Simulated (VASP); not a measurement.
# Re in VASP: further runs

Runs on Re. Level: PBEsol. Tasks: single point.

Program: VASP 6.6.1. These are calculated values, not measurements. Logs are shortened: lines on timing, memory, paths and dates and some standing lists are left out, and cuts for length are marked.

## Step 1: The cell of the first run

It takes space group C2/m (No. 12, monoclinic). Conventional cell: a = 4.792 Å, b = 2.750 Å, c = 4.470 Å, α = 90.00°, β = 102.55°, γ = 90.00°. Within 3.2 Å of Re (site symmetry m) lie 12 Re at 2.45 to 3.02 Å.

## Step 2: Single point, PBEsol (engineering shear strain xz +0.0000, engineering shear strain yz -0.2200)

Contents of INCAR:

```
SYSTEM = Re
PREC = Accurate
ENCUT = 520
EDIFF = 1E-7
ISMEAR = 0
SIGMA = 0.15
LREAL = .False.
LASPH = .True.
NELM = 60
ALGO = Fast
ISIF = 2
LWAVE = .False.
LCHARG = .False.
GGA = PS
NBANDS = 14
```

Contents of KPOINTS:

```
regular mesh
0
Gamma
  18 18 10
  0 0 0
```

Contents of POSCAR:

```
Re
1.0
    2.7502953086      0.0000000000      0.0000000000
   -1.3751476543      2.3818256051     -0.2620008166
    0.0000000000     -0.4887619256      4.4432902328
Re
2
Direct
    0.3333333333      0.6666666667      0.2500000000
    0.6666666667      0.3333333333      0.7500000000
```

Potentials or basis: VASP PAW PBE potentials, release 64 (Re).

The run is started by

```bash
$ cat potpaw_PBE.64/Re/POTCAR > POTCAR
$ mpirun -np 1 vasp_std > vasp.out
```

OUTCAR:

```text
SYSTEM = Re
   PREC = Accurate
   ENCUT = 520
   EDIFF = 1E-7
   ISMEAR = 0
   LREAL = .False.
   LASPH = .True.
   NELM = 60
   ISIF = 2
   GGA = PS

 ion  position               nearest neighbor table
   1  0.333  0.667  0.250-   2 2.45   2 2.60   2 2.60   2 2.88   2 2.88   2 3.02
   2  0.667  0.333  0.750-   1 2.45   1 2.60   1 2.60   1 2.88   1 2.88   1 3.02

  LATTYP: Found a base centered monoclinic cell.
 ALAT       =     4.7923846427
 B/A-ratio  =     0.5738886825
 C/A-ratio  =     0.9327488594
 COS(beta)  =    -0.2173698251

  Lattice vectors:

 A1 = (   1.3751476543,   2.3818256051,  -0.2620008166)
 A2 = (  -1.3751476543,   2.3818256051,  -0.2620008166)
 A3 = (   0.0000000000,  -0.4887619256,   4.4432902328)

Analysis of symmetry for initial positions (statically):
=====================================================================
 Subroutine PRICEL returns:
 Original cell was already a primitive cell.

 Routine SETGRP: Setting up the symmetry group for a
 base centered monoclinic supercell.

 Subroutine GETGRP returns: Found  4 space group operations
 (whereof  4 operations were pure point group operations)
 out of a pool of  4 trial point group operations.

The static configuration has the point symmetry C_2h.

Analysis of symmetry for dynamics (positions and initial velocities):
=====================================================================
 Subroutine PRICEL returns:
 Original cell was already a primitive cell.

 Routine SETGRP: Setting up the symmetry group for a
 base centered monoclinic supercell.

 Subroutine GETGRP returns: Found  4 space group operations
 (whereof  4 operations were pure point group operations)
 out of a pool of  4 trial point group operations.

The dynamic configuration has the point symmetry C_2h.

 Subroutine INISYM returns: Found  4 space group operations
 (whereof  4 operations are pure point group operations),
 and found     1 'primitive' translations

----------------------------------------------------------------------------------------

                                     Primitive cell

  volume of cell :      28.7546

  direct lattice vectors                    reciprocal lattice vectors
     2.750295309  0.000000000  0.000000000     0.363597319  0.212494190  0.023374361
    -1.375147654  2.381825605 -0.262000817     0.000000000  0.424988379  0.046748722
     0.000000000 -0.488761926  4.443290233     0.000000000  0.025059651  0.227815009

  length of vectors
     2.750295309  2.762746588  4.470091309     0.421785670  0.427551828  0.229189145

  position of ions in fractional coordinates (direct lattice)
     0.333333333  0.666666667  0.250000000
     0.666666667  0.333333333  0.750000000

  ion indices of the primitive-cell ions
   primitive index   ion index
                 1           1
                 2           2

----------------------------------------------------------------------------------------

 KPOINTS: regular mesh

Automatic generation of k-mesh.
 Grid dimensions read from file:
 generate k-points for:   18   18   10

 Generating k-lattice:

  Cartesian coordinates                     Fractional coordinates (reciprocal lattice)
     0.020199851  0.011805233  0.001298576     0.055555556 -0.000000000  0.000000000
     0.000000000  0.023610466  0.002597151     0.000000000  0.055555556  0.000000000
     0.000000000  0.002505965  0.022781501     0.000000000  0.000000000  0.100000000

  Length of vectors
     0.023432537  0.023752879  0.022918915

  Shift w.r.t. Gamma in fractional coordinates (k-lattice)
     0.000000000  0.000000000  0.000000000

 Subroutine IBZKPT returns following result:
 ===========================================

 Found    866 irreducible k-points:

 Following reciprocal coordinates:
            Coordinates               Weight
  0.000000  0.000000  0.000000      1.000000
  0.055556 -0.000000  0.000000      4.000000
  0.111111 -0.000000  0.000000      4.000000
  0.166667 -0.000000  0.000000      4.000000
  0.222222  0.000000 -0.000000      4.000000
  0.277778 -0.000000  0.000000      4.000000
[... 16 lines left out ...]
 -0.333333  0.055556  0.000000      4.000000
 -0.277778  0.055556  0.000000      4.000000
 [... further k-points ...]
   k-points           NKPTS =    866   k-points in BZ     NKDIM =    866   number of bands    NBANDS=     14
   number of dos      NEDOS =    301   number of ions     NIONS =      2
   total plane-waves  NPLWV =  17280
   dimension x,y,z NGX =    20 NGY =   24 NGZ =   36
   dimension x,y,z NGXF=    40 NGYF=   48 NGZF=   72
   ions per type =               2
   NGX,Y,Z   is equivalent  to a cutoff of  12.09, 14.44, 13.39 a.u.
   NGXF,Y,Z  is equivalent  to a cutoff of  24.18, 28.88, 26.78 a.u.
 SYSTEM =  Re
   PREC   = accura    normal or accurate (medium, high low for compatibility)
   ISTART =      0    job   : 0-new  1-cont  2-samecut
   ICHARG =      2    charge: 1-file 2-atom 10-const
   ISPIN  =      1    spin polarized calculation?
   LNONCOLLINEAR =      F non collinear calculations
   LSORBIT =      F    spin-orbit coupling
   LASPH  =      T    aspherical Exc in radial PAW
   ENCUT  =  520.0 eV  38.22 Ry    6.18 a.u.   5.11  5.14  8.31*2*pi/ulx,y,z
   NELM   =     60;   NELMIN=  2; NELMDL= -5     # of ELM steps
   EDIFF  = 0.1E-06   stopping-criterion for ELM
   LREAL  =      F    real-space projection
   EDIFFG = 0.1E-05   stopping-criterion for IOM
   NSW    =      0    number of steps for IOM
   IBRION =     -1    ionic relax: 0-MD 1-quasi-New 2-CG
   NFREE  =      0    steps in history (QN), initial steepest desc. (CG)
   ISIF   =      2    stress and relaxation
   ISYM   =      2    0-nonsym 1-usesym 2-fastsym
   POTIM  = 0.5000    time-step for ionic-motion
   TEBEG  =    0.0;   TEEND  =   0.0 temperature during run
   PSTRESS=    0.0 pullay stress
   NELECT =      14.0000    total number of electrons
   NUPDOWN=      -1.0000    fix difference up-down
   EMIN   =  10.00;   EMAX   =-10.00  energy-range for DOS
   EFERMI =   0.00;   METHOD = LEGACY
   ISMEAR =     0;   SIGMA  =   0.15  broadening in eV -4-tet -1-fermi 0-gaus
   EFERMI_NEDOS =   21; number of points for ismear=-14 and -15
   IALGO  =     68    algorithm
   IMIX   =      4    mixing-type and parameters
     AMIX     =   0.40;   BMIX     =  1.00
     AMIX_MAG =   1.60;   BMIX_MAG =  1.00
  volume/ion in A,a.u.               =      14.38        97.02
  Fermi-wavevector in a.u.,A,eV,Ry     =   1.287899  2.433777 22.567769  1.658684
  Thomas-Fermi vector in A             =   2.419886
   LORBIT       =      0    0 simple, 1 ext, 2 COOP (PROOUT), +10 PAW based schemes
   GGA     = PS    functional components
   LHFCALC =     F    Hartree Fock is set to
   AEXX    =    0.0000 exact exchange contribution
   IVDW    =     0    specifies the selected vdW correction
   LEPSILON=     F    determine dielectric tensor
   LRPA    =     F    only Hartree local field effects (RPA)
 non-spin polarized calculation
 RMM-DIIS sequential band-by-band and
 Gauss-broadening in eV      SIGMA  =   0.15
  energy-cutoff  :      520.00
  volume of cell :       28.75
 maximum number of plane-waves:       786
   NGX = 11   NGY = 11   NGZ = 17

 number of electron      14.0000000 magnetization

 Free energy of the ion-electron system (eV)
  ---------------------------------------------------
  ext. energy  EPLUGINS =         0.00000000
  ---------------------------------------------------
  free energy    TOTEN  =       -26.07877598 eV

  energy without entropy =      -26.05901142  energy(sigma->0) =      -26.06889370

 E-fermi :   8.4419     XC(G=0): -13.9258

 val. band max:        8.4416751742   @ k =   0.1111  -0.0000   0.1000
 cond. band min:       8.4448930945   @ k =   0.1111   0.0556   0.3000
 fundamental gap:      0.0032179203
 Fermi energy:         8.4418844468

 k-point     1 :       0.0000    0.0000    0.0000
  band No.  band energies     occupation
      1      -2.0212      2.00000
      2       1.3903      2.00000
      3       5.5502      2.00000
      4       6.4104      2.00000
      5       6.4952      2.00000
      6       6.9956      2.00000
      7       7.0934      2.00000
      8       8.4938      0.62438
      9       8.8508      0.00012
     10       9.3098      0.00000
     11      10.5292      0.00000
     12      11.2022      0.00000
     13      19.3150      0.00000
     14      22.6390      0.00000

 k-point     2 :       0.0556   -0.0000    0.0000
  band No.  band energies     occupation
      1      -1.8905      2.00000
      2       1.5097      2.00000
      3       5.5300      2.00000
      4       6.2937      2.00000
      5       6.5882      2.00000
      6       6.9452      2.00000
      7       7.1328      2.00000
      8       8.2448      1.93684
      9       8.5250      0.43318
     10       9.2623      0.00000
     11      10.6930      0.00000
     12      11.7751      0.00000
     13      19.3034      0.00000
     14      22.8943      0.00000

 k-point     3 :       0.1111   -0.0000    0.0000
  band No.  band energies     occupation
      1      -1.5097      2.00000
      2       1.8455      2.00000
      3       5.3937      2.00000
      4       6.0035      2.00000
      5       6.5630      2.00000
      6       6.8970      2.00000
      7       7.4408      2.00000
      8       7.5097      2.00000
      9       8.3725      1.48728
     10       9.2090      0.00000
     11      10.8770      0.00000
     12      12.9776      0.00000
     13      19.2610      0.00000
     14      23.5940      0.00000
[... 324 lines left out ...]
 k-point    23 :      -0.3333    0.0556    0.0000
  band No.  band energies     occupation
      1       1.0590      2.00000
      2       2.8500      2.00000
      3       3.6807      2.00000
      4       4.7111      2.00000
      5       5.2261      2.00000
      6       7.1748      2.00000
      7       7.9354      2.00000
      8       9.5242      0.00000
      9       9.8901      0.00000
     10      10.5541      0.00000
     11      11.2944      0.00000
     12      17.1518      0.00000
     13      19.2744      0.00000
     14      21.6910      0.00000

 k-point    24 :      -0.2778    0.0556    0.0000
  band No.  band energies     occupation
      1       0.3014      2.00000
      2       2.9461      2.00000
      3       4.2126      2.00000
      4       4.9621      2.00000
      5       5.1838      2.00000
      6       7.0915      2.00000
      7       7.7042      2.00000
      8       8.9236      0.00001
      9       9.1503      0.00000
     10       9.6738      0.00000
     11      11.1797      0.00000
     12      16.4148      0.00000
     13      18.9410      0.00000
     14      23.4553      0.00000

 [... further k-points ...]

------------------------ aborting loop because EDIFF is reached ----------------------------------------

  FORCE on cell =-STRESS in cart. coord.  units (eV):
  Direction    XX          YY          ZZ          XY          YZ          ZX
  --------------------------------------------------------------------------------------
  -------------------------------------------------------------------------------------
  Total        2.9610854      1.1202653      3.3643382      0.0000000      5.1276727      0.0000000
  in kB      164.9888340     62.4201048    187.4576953      0.0000000    285.7089998      0.0000000
  external PRESSURE =     138.2888780 kB  Pullay stress =       0.0000000 kB

 VOLUME and BASIS-vectors are now :
 -----------------------------------------------------------------------------
  energy-cutoff  :      520.00
  volume of cell :       28.75
      direct lattice vectors                 reciprocal lattice vectors
     2.750295309  0.000000000  0.000000000     0.363597319  0.212494190  0.023374361
    -1.375147654  2.381825605 -0.262000817     0.000000000  0.424988379  0.046748722
     0.000000000 -0.488761926  4.443290233     0.000000000  0.025059651  0.227815009

 POSITION                                       TOTAL-FORCE (eV/Angst)
 -----------------------------------------------------------------------------------
     -0.00000      1.46569      0.93616         0.000000     -0.745936     -0.305348
      1.37515      0.42737      3.24513        -0.000000      0.745936      0.305348
 -----------------------------------------------------------------------------------
    total drift:                                0.000000     -0.000000      0.000000

  FREE ENERGIE OF THE ION-ELECTRON SYSTEM (eV)
  ---------------------------------------------------
  free  energy   TOTEN  =       -26.0787759802 eV

  energy  without entropy=      -26.0590114181  energy(sigma->0) =      -26.06889370
```

Run time: 12 min. Hardware: 1 thread of Oxide Virtual Turin-like, shared host; peak memory 0.37 GiB.

What came out:

```yaml
Free_energy: -26.0788 eV
Pressure: 13.8 GPa
Largest_force: 0.806 eV/Å
Band_gap_on_the_k_mesh: zero (bands 7 and 8 overlap by 3.10 eV)
```

Forces in eV/Å, atoms in the order of the input:
```
Re   0.000 -0.746 -0.305
Re   0.000  0.746  0.305
```

Stress tensor (GPa, compression positive):
```
16.50  0.00  0.00
 0.00  6.24 28.57
 0.00 28.57 18.75
```

Caveat: the cell differs from its parent crystal (engineering shear strain xz +0.0000, engineering shear strain yz -0.2200); the stress differs along the axes, from 6 to 19 GPa; the PAW data sets were made with another functional, which shifts forces and pressure a little; spin-orbit coupling is left out, which moves the levels of the heavy elements.

## Step 3: Single point, PBEsol (engineering shear strain xz -0.2200, engineering shear strain yz -0.1100)

Contents of INCAR:

```
PREC = Accurate
ENCUT = 520
EDIFF = 1E-7
ISMEAR = 0
SIGMA = 0.15
LREAL = F
LASPH = T
NELM = 80
ALGO = Fast
ISIF = 2
LWAVE = F
LCHARG = T
GGA = PS
LELF = T
LVHAR = T
NBANDS = 14
```

Contents of KPOINTS:

```
regular mesh
0
Gamma
  18 18 10
```

Contents of POSCAR:

```
Re
1.0
    2.7502953086      0.0000000000     -0.3025324839
   -1.3751476543      2.3818256051      0.0202658337
   -0.4887619256     -0.2443809628      4.4432902328
Re
2
Direct
    0.3333333333      0.6666666667      0.2500000000
    0.6666666667      0.3333333333      0.7500000000
```

Potentials or basis: VASP PAW PBE potentials, release 64 (Re).

The run is started by

```bash
$ cat potpaw_PBE.64/Re/POTCAR > POTCAR
$ mpirun -np 1 vasp_std > vasp.out
```

It took 18 min on 1 thread of Oxide Virtual Turin-like, shared host; peak memory 0.61 GiB.

Results (log left out):

```
Free energy            : -25.9308 eV
Pressure               : 17.4 GPa
Largest force          : 1.043 eV/Å
Band gap on the k mesh : zero (bands 7 and 8 overlap by 3.12 eV)
```

Forces on the atoms (eV/Å):
```
Re   0.771  0.602  0.361
Re  -0.771 -0.602 -0.361
```

Stress tensor (GPa, compression positive):
```
 9.97 -4.53 27.47
-4.53 17.08 13.40
27.47 13.40 25.04
```

Levels at points of the mesh, in eV from the Fermi level:
```tsv
k point	band 4	band 5	band 6	band 7	band 8	band 9	band 10	band 11
(0.00, 0.00, 0.00)	-2.10	-1.99	-1.58	-1.43	0.05	0.42	0.99	1.83
(0.50, 0.00, 0.00)	-3.03	-2.83	-1.86	0.85	3.66	3.70	4.69	5.67
(0.00, 0.50, 0.00)	-3.89	-2.31	-1.82	0.97	2.65	3.68	3.84	5.93
(0.50, 0.50, 0.00)	-3.88	-2.25	-1.83	0.95	2.84	3.68	3.83	5.97
(0.00, 0.00, 0.50)	-3.47	-2.41	-2.12	-1.37	-0.74	0.01	0.47	3.16
(0.50, 0.00, 0.50)	-3.98	-0.87	-0.52	0.23	1.29	3.23	4.29	4.63
(0.00, 0.50, 0.50)	-4.47	-0.30	-0.29	0.22	1.25	3.53	3.77	4.88
(0.50, 0.50, 0.50)	-4.38	-0.35	-0.33	0.16	1.32	3.51	3.84	4.83
```

Caveat: the cell differs from its parent crystal (engineering shear strain xz -0.2200, engineering shear strain yz -0.1100); the stress differs along the axes, from 10 to 25 GPa; the PAW data sets were made with another functional, which shifts forces and pressure a little; spin-orbit coupling is left out, which moves the levels of the heavy elements.
